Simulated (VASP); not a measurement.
# Na (Im-3m) in VASP: relaxation of cell and atoms with r2SCAN

Aim: the relaxation of cell and atoms of Na with r2SCAN.

Program: VASP 6.6.1. These are calculated values, not measurements. Logs are shortened: lines on timing, memory, paths and dates and some standing lists are left out, and cuts for length are marked.

## (1) The cell of the first run

The structure is cubic, space group Im-3m (No. 229). Conventional cell: a = 4.225 Å, b = 4.225 Å, c = 4.225 Å, α = 90.00°, β = 90.00°, γ = 90.00°. Na (site symmetry m-3m) has 14 Na at 3.66 to 4.23 Å within 4.8 Å.

## (2) Relaxation of cell and atoms, r2SCAN

POSCAR reads:

```
Na
1.0
   -2.1127125648      2.1127125648      2.1127125648
    2.1127125648     -2.1127125648      2.1127125648
    2.1127125648      2.1127125648     -2.1127125648
Na
1
Direct
    0.0000000000      0.0000000000      0.0000000000
```

INCAR.step1 reads:

```
SYSTEM = Na
ALGO     = Normal         ! electronic algorithm
EDIFF    = 1E-5           ! SCF threshold, eV
EDIFFG   = -0.005         ! ionic threshold
ENCUT    = 550            ! plane-wave cutoff, eV
GGA      = PE             ! functional
GGA_COMPAT= .FALSE.      
IBRION   = 2              ! ionic algorithm
ISIF     = 3              ! what is computed and relaxed
ISMEAR   = -1             ! smearing method
LASPH    = .TRUE.         ! aspherical terms in the spheres
LCHARG   = .FALSE.        ! write CHGCAR
LREAL    = .FALSE.        ! projectors in reciprocal space
LWAVE    = .TRUE.         ! write WAVECAR
NELM     = 120            ! most SCF steps
NELMIN   = 4            
NSW      = 100            ! ionic steps
PREC     = Accurate       ! precision mode
SIGMA    = 0.05           ! smearing width, eV
```

INCAR.step2 reads:

```
SYSTEM = Na
ALGO     = Normal         ! electronic algorithm
EDIFF    = 1E-7           ! SCF threshold, eV
EDIFFG   = -0.03          ! ionic threshold
ENCUT    = 550            ! plane-wave cutoff, eV
GGA_COMPAT= .FALSE.      
IBRION   = 2              ! ionic algorithm
ISIF     = 3              ! what is computed and relaxed
ISMEAR   = -1             ! smearing method
ISTART   = 1            
LASPH    = .TRUE.         ! aspherical terms in the spheres
LCHARG   = .FALSE.        ! write CHGCAR
LMIXTAU  = .TRUE.       
LREAL    = .FALSE.        ! projectors in reciprocal space
LWAVE    = .FALSE.        ! write WAVECAR
METAGGA  = R2SCAN         ! meta-GGA
NELM     = 120            ! most SCF steps
NELMIN   = 4            
NSW      = 50             ! ionic steps
PREC     = Accurate       ! precision mode
SIGMA    = 0.05           ! smearing width, eV
```

KPOINTS reads:

```
k-points
0
G
  8 8 8
  0 0 0
```

Potentials or basis: VASP PAW PBE potentials, release 64 (Na_pv).

On the command line:

```console
> cat potpaw_PBE.64/Na_pv/POTCAR > POTCAR
> cp INCAR.step1 INCAR
> mpirun -np 1 vasp_std > vasp.out
> cp INCAR.step2 INCAR
> mpirun -np 1 vasp_std > vasp.out
```

OUTCAR:

```text
SYSTEM = Na
   EDIFF = 1E-7
   EDIFFG = -0.03
   ENCUT = 550
   IBRION = 2
   ISIF = 3
   ISMEAR = -1
   ISTART = 1
   LASPH = .TRUE.
   LREAL = .FALSE.
   METAGGA = R2SCAN
   NELM = 120
   NELMIN = 4
   NSW = 50
   PREC = Accurate

 ion  position               nearest neighbor table
   1  0.000  0.000  0.000-

  LATTYP: Found a body centered cubic cell.
 ALAT       =     4.2254251296

  Lattice vectors:

 A1 = (  -2.1127125648,   2.1127125648,   2.1127125648)
 A2 = (   2.1127125648,  -2.1127125648,   2.1127125648)
 A3 = (   2.1127125648,   2.1127125648,  -2.1127125648)

Analysis of symmetry for initial positions (statically):
=====================================================================
 Subroutine PRICEL returns:
 Original cell was already a primitive cell.

 Routine SETGRP: Setting up the symmetry group for a
 body centered cubic supercell.

 Subroutine GETGRP returns: Found 48 space group operations
 (whereof 48 operations were pure point group operations)
 out of a pool of 48 trial point group operations.

The static configuration has the point symmetry O_h .

Analysis of symmetry for dynamics (positions and initial velocities):
=====================================================================
 Subroutine PRICEL returns:
 Original cell was already a primitive cell.

 Routine SETGRP: Setting up the symmetry group for a
 body centered cubic supercell.

 Subroutine GETGRP returns: Found 48 space group operations
 (whereof 48 operations were pure point group operations)
 out of a pool of 48 trial point group operations.

The dynamic configuration has the point symmetry O_h .

 Subroutine INISYM returns: Found 48 space group operations
 (whereof 48 operations are pure point group operations),
 and found     1 'primitive' translations

----------------------------------------------------------------------------------------

                                     Primitive cell

  volume of cell :      37.7208

  direct lattice vectors                    reciprocal lattice vectors
    -2.112712565  2.112712565  2.112712565     0.000000000  0.236662577  0.236662577
     2.112712565 -2.112712565  2.112712565     0.236662577  0.000000000  0.236662577
     2.112712565  2.112712565 -2.112712565     0.236662577  0.236662577  0.000000000

  length of vectors
     3.659325504  3.659325504  3.659325504     0.334691426  0.334691426  0.334691426

  position of ions in fractional coordinates (direct lattice)
     0.000000000  0.000000000  0.000000000

  ion indices of the primitive-cell ions
   primitive index   ion index
                 1           1

----------------------------------------------------------------------------------------

 KPOINTS: k-points

Automatic generation of k-mesh.
 Grid dimensions read from file:
 generate k-points for:    8    8    8

 Generating k-lattice:

  Cartesian coordinates                     Fractional coordinates (reciprocal lattice)
     0.000000000  0.029582822  0.029582822     0.125000000  0.000000000  0.000000000
     0.029582822  0.000000000  0.029582822     0.000000000  0.125000000  0.000000000
     0.029582822  0.029582822  0.000000000     0.000000000  0.000000000  0.125000000

  Length of vectors
     0.041836428  0.041836428  0.041836428

  Shift w.r.t. Gamma in fractional coordinates (k-lattice)
     0.000000000  0.000000000  0.000000000

 Subroutine IBZKPT returns following result:
 ===========================================

 Found     29 irreducible k-points:

 Following reciprocal coordinates:
            Coordinates               Weight
  0.000000  0.000000  0.000000      1.000000
  0.125000  0.000000  0.000000     12.000000
  0.250000  0.000000  0.000000     12.000000
  0.375000  0.000000  0.000000     12.000000
  0.500000  0.000000  0.000000      6.000000
  0.125000  0.125000  0.000000     24.000000
[... 16 lines left out ...]
 -0.250000  0.250000  0.250000      6.000000
 -0.375000  0.375000  0.250000     24.000000
 [... further k-points ...]
   k-points           NKPTS =     29   k-points in BZ     NKDIM =     29   number of bands    NBANDS=      7
   number of dos      NEDOS =    301   number of ions     NIONS =      1
   total plane-waves  NPLWV =  21952
   dimension x,y,z NGX =    28 NGY =   28 NGZ =   28
   dimension x,y,z NGXF=    56 NGYF=   56 NGZF=   56
   ions per type =               1
   NGX,Y,Z   is equivalent  to a cutoff of  12.72, 12.72, 12.72 a.u.
   NGXF,Y,Z  is equivalent  to a cutoff of  25.44, 25.44, 25.44 a.u.
 SYSTEM =  Na
   PREC   = accura    normal or accurate (medium, high low for compatibility)
   ISTART =      1    job   : 0-new  1-cont  2-samecut
   ICHARG =      0    charge: 1-file 2-atom 10-const
   ISPIN  =      1    spin polarized calculation?
   LNONCOLLINEAR =      F non collinear calculations
   LSORBIT =      F    spin-orbit coupling
   LASPH  =      T    aspherical Exc in radial PAW
   ENCUT  =  550.0 eV  40.42 Ry    6.36 a.u.   7.00  7.00  7.00*2*pi/ulx,y,z
   NELM   =    120;   NELMIN=  4; NELMDL=  0     # of ELM steps
   EDIFF  = 0.1E-06   stopping-criterion for ELM
   LREAL  =      F    real-space projection
   EDIFFG = -.3E-01   stopping-criterion for IOM
   NSW    =     50    number of steps for IOM
   IBRION =      2    ionic relax: 0-MD 1-quasi-New 2-CG
   NFREE  =      1    steps in history (QN), initial steepest desc. (CG)
   ISIF   =      3    stress and relaxation
   ISYM   =      2    0-nonsym 1-usesym 2-fastsym
   POTIM  = 0.5000    time-step for ionic-motion
   TEBEG  =    0.0;   TEEND  =   0.0 temperature during run
   PSTRESS=    0.0 pullay stress
   NELECT =       7.0000    total number of electrons
   NUPDOWN=      -1.0000    fix difference up-down
   EMIN   =  10.00;   EMAX   =-10.00  energy-range for DOS
   EFERMI =   0.00;   METHOD = LEGACY
   ISMEAR =    -1;   SIGMA  =   0.05  broadening in eV -4-tet -1-fermi 0-gaus
   EFERMI_NEDOS =   21; number of points for ismear=-14 and -15
   IALGO  =     38    algorithm
   IMIX   =      4    mixing-type and parameters
     AMIX     =   0.40;   BMIX     =  1.00
     AMIX_MAG =   1.60;   BMIX_MAG =  1.00
  volume/ion in A,a.u.               =      37.72       254.55
  Fermi-wavevector in a.u.,A,eV,Ry     =   0.933785  1.764599 11.863671  0.871955
  Thomas-Fermi vector in A             =   2.060523
   LORBIT       =      0    0 simple, 1 ext, 2 COOP (PROOUT), +10 PAW based schemes
   METAGGA = R2SCAN    functional components
   LHFCALC =     F    Hartree Fock is set to
   AEXX    =    0.0000 exact exchange contribution
   IVDW    =     0    specifies the selected vdW correction
   LEPSILON=     F    determine dielectric tensor
   LRPA    =     F    only Hartree local field effects (RPA)
 conjugate gradient relaxation of ions
 non-spin polarized calculation
  energy-cutoff  :      550.00
  volume of cell :       37.72
 maximum number of plane-waves:      1144
   NGX = 13   NGY = 13   NGZ = 13

 number of electron       7.0000011 magnetization

 Free energy of the ion-electron system (eV)
  ---------------------------------------------------
  ext. energy  EPLUGINS =         0.00000000
  ---------------------------------------------------
  free energy    TOTEN  =        -3.54735485 eV

  energy without entropy =       -3.54171890  energy(sigma->0) =       -3.54453687

 E-fermi :   0.3831     XC(G=0):  -6.8694

 val. band max:        0.2222938802   @ k =   0.2500   0.2500   0.0000
 cond. band min:       0.4825114771   @ k =   0.3750   0.1250  -0.0000
 fundamental gap:      0.2602175969
 Fermi energy:         0.3830676047

 k-point     1 :       0.0000    0.0000    0.0000
  band No.  band energies     occupation
      1     -25.7276      2.00000
      2     -25.7276      2.00000
      3     -25.7276      2.00000
      4      -3.1529      2.00000
      5      12.6047      0.00000
      6      12.6047      0.00000
      7      12.6047      0.00000

 k-point     2 :       0.1250    0.0000    0.0000
  band No.  band energies     occupation
      1     -25.7327      2.00000
      2     -25.7293      2.00000
      3     -25.7276      2.00000
      4      -2.8627      2.00000
      5       9.9779      0.00000
      6      11.3424      0.00000
      7      11.9150      0.00000

 k-point     3 :       0.2500    0.0000    0.0000
  band No.  band energies     occupation
      1     -25.7447      2.00000
      2     -25.7333      2.00000
      3     -25.7276      2.00000
      4      -2.0017      2.00000
      5       6.6906      0.00000
      6       9.9999      0.00000
      7      10.9976      0.00000

 k-point     4 :       0.3750    0.0000    0.0000
  band No.  band energies     occupation
      1     -25.7567      2.00000
      2     -25.7373      2.00000
      3     -25.7276      2.00000
      4      -0.5990      2.00000
      5       3.8185      0.00000
      6       9.1696      0.00000
      7      10.4049      0.00000

 k-point     5 :       0.5000    0.0000    0.0000
  band No.  band energies     occupation
      1     -25.7616      2.00000
      2     -25.7390      2.00000
      3     -25.7276      2.00000
      4       1.0191      0.00001
      5       1.7109      0.00000
      6       8.8910      0.00000
      7      10.2045      0.00000
[... 161 lines left out ...]
 k-point    22 :       0.2500    0.2500    0.2500
  band No.  band energies     occupation
      1     -25.7441      2.00000
      2     -25.7441      2.00000
      3     -25.7441      2.00000
      4       3.1144      0.00000
      5       3.1144      0.00000
      6       3.1144      0.00000
      7       5.3652      0.00000

 k-point    23 :      -0.2500    0.2500    0.2500
  band No.  band energies     occupation
      1     -25.7452      2.00000
      2     -25.7394      2.00000
      3     -25.7394      2.00000
      4      -0.8744      2.00000
      5       7.2580      0.00000
      6       7.4873      0.00000
      7       7.4873      0.00000

 k-point    24 :      -0.3750    0.3750    0.2500
  band No.  band energies     occupation
      1     -25.7529      2.00000
      2     -25.7438      2.00000
      3     -25.7403      2.00000
      4       0.4990      0.17934
      5       4.7864      0.00000
      6       6.7507      0.00000
      7       7.4438      0.00000

 [... further k-points ...]

------------------------ aborting loop because EDIFF is reached ----------------------------------------

  FORCE on cell =-STRESS in cart. coord.  units (eV):
  Direction    XX          YY          ZZ          XY          YZ          ZX
  --------------------------------------------------------------------------------------
  -------------------------------------------------------------------------------------
  Total        0.0229847      0.0229847      0.0229847      0.0000000      0.0000000      0.0000000
  in kB        0.9762664      0.9762664      0.9762664      0.0000000      0.0000000      0.0000000
  external PRESSURE =       0.9762664 kB  Pullay stress =       0.0000000 kB

 VOLUME and BASIS-vectors are now :
 -----------------------------------------------------------------------------
  energy-cutoff  :      550.00
  volume of cell :       37.72
      direct lattice vectors                 reciprocal lattice vectors
    -2.112712565  2.112712565  2.112712565     0.000000000  0.236662577  0.236662577
     2.112712565 -2.112712565  2.112712565     0.236662577  0.000000000  0.236662577
     2.112712565  2.112712565 -2.112712565     0.236662577  0.236662577  0.000000000

 POSITION                                       TOTAL-FORCE (eV/Angst)
 -----------------------------------------------------------------------------------
      0.00000      0.00000      0.00000         0.000000     -0.000000     -0.000000
 -----------------------------------------------------------------------------------
    total drift:                               -0.000000     -0.000000     -0.000000

  FREE ENERGIE OF THE ION-ELECTRON SYSTEM (eV)
  ---------------------------------------------------
  free  energy   TOTEN  =        -3.5473548471 eV

  energy  without entropy=       -3.5417189015  energy(sigma->0) =       -3.54453687

 reached required accuracy - stopping structural energy minimisation
```

Wall time 55 s (1 thread of Intel Xeon (Emerald Rapids), shared host); peak memory 0.15 GiB.

Results:

```yaml
Free_energy: -3.5474 eV
Pressure_after_relaxing: 0.1 GPa
Band_gap_on_the_k_mesh: zero (an odd number of electrons rules out a gap without spin polarisation)
```

Final structure:
```xyz
1
Lattice="-2.1127 2.1127 2.1127 2.1127 -2.1127 2.1127 2.1127 2.1127 -2.1127" Properties=species:S:1:pos:R:3 pbc="T T T"
Na    0.0000    0.0000    0.0000
```

Caveat: the PAW data sets were made with another functional, which shifts forces and pressure a little.

The gap in the log of VASP goes by the Fermi energy; the results here count the filled bands.